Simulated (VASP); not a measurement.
Write the native input for VASP 6.6.1 that does the following.

* Task: single point
* Functional: r2SCAN
* Potentials or basis: VASP PAW PBE potentials, release 64 (Cu, I)
* Cutoff: 520 eV
* k mesh: 8 × 8 × 8
* Occupations: gaussian, width 0.01 eV
* Spin: no spin polarisation
* Dipole correction: no
* Further INCAR settings: ALGO = Normal; EDIFF = 1e-06; NBANDS = 16

CuI:

```
Cu I
1.0
    -0.01386    3.01204    3.01204
     3.01204   -0.01386    3.01204
     2.99819    2.99819    0.00000
Cu I
1 1
Direct
  0.25105 0.25105 0.24895
  0.99895 0.99895 0.00105
```

This cell differs from its parent crystal: shear xy strain -0.9%.

The input as run:

POSCAR

```
CuI
1.0
   -0.0138553974      3.0120429050      3.0120429050
    3.0120429050     -0.0138553974      3.0120429050
    2.9981875077      2.9981875077      0.0000000000
Cu I
1 1
Direct
    0.2510526792      0.2510526792      0.2489473208
   -0.0010526792     -0.0010526792      0.0010526792
```

INCAR.step1

```
SYSTEM = CuI
PREC = Accurate
ENCUT = 520
ISMEAR = 0
SIGMA = 0.01
LREAL = .FALSE.
LASPH = .TRUE.
NELM = 100
NBANDS = 16
GGA = PE
ALGO = Normal
EDIFF = 1E-4
LWAVE = .TRUE.
LCHARG = .FALSE.
```

INCAR.step2

```
SYSTEM = CuI
PREC = Accurate
ENCUT = 520
EDIFF = 1E-6
ISMEAR = 0
SIGMA = 0.01
LREAL = .FALSE.
LASPH = .TRUE.
NELM = 100
ALGO = Normal
ISIF = 2
LWAVE = .FALSE.
LCHARG = .TRUE.
METAGGA = R2SCAN
LMIXTAU = .TRUE.
LELF = .TRUE.
LVHAR = .TRUE.
NBANDS = 16
ISTART = 1
```

KPOINTS

```
regular mesh
0
G
  8 8 8
  0 0 0
```

Potentials or basis: VASP PAW PBE potentials, release 64 (Cu, I).

The run is started by

```console
$ cat potpaw_PBE.64/Cu/POTCAR potpaw_PBE.64/I/POTCAR > POTCAR
$ cp INCAR.step1 INCAR
$ mpirun -np 1 vasp_std > vasp.out
$ cp INCAR.step2 INCAR
$ mpirun -np 1 vasp_std > vasp.out
```

Results of the run:

The pressure is -0.1 GPa and the band gap on the k mesh is 1.66 eV.

Caveat: the cell differs from its parent crystal (shear xy strain -0.9%); the PAW data sets were made with another functional, which shifts forces and pressure a little; spin-orbit coupling is left out, which moves the levels of the heavy elements.

It took 77 s on 1 thread of Intel(R) Xeon(R) 6975P-C (Granite Rapids), with other jobs on the host, peak memory 0.24 GiB.
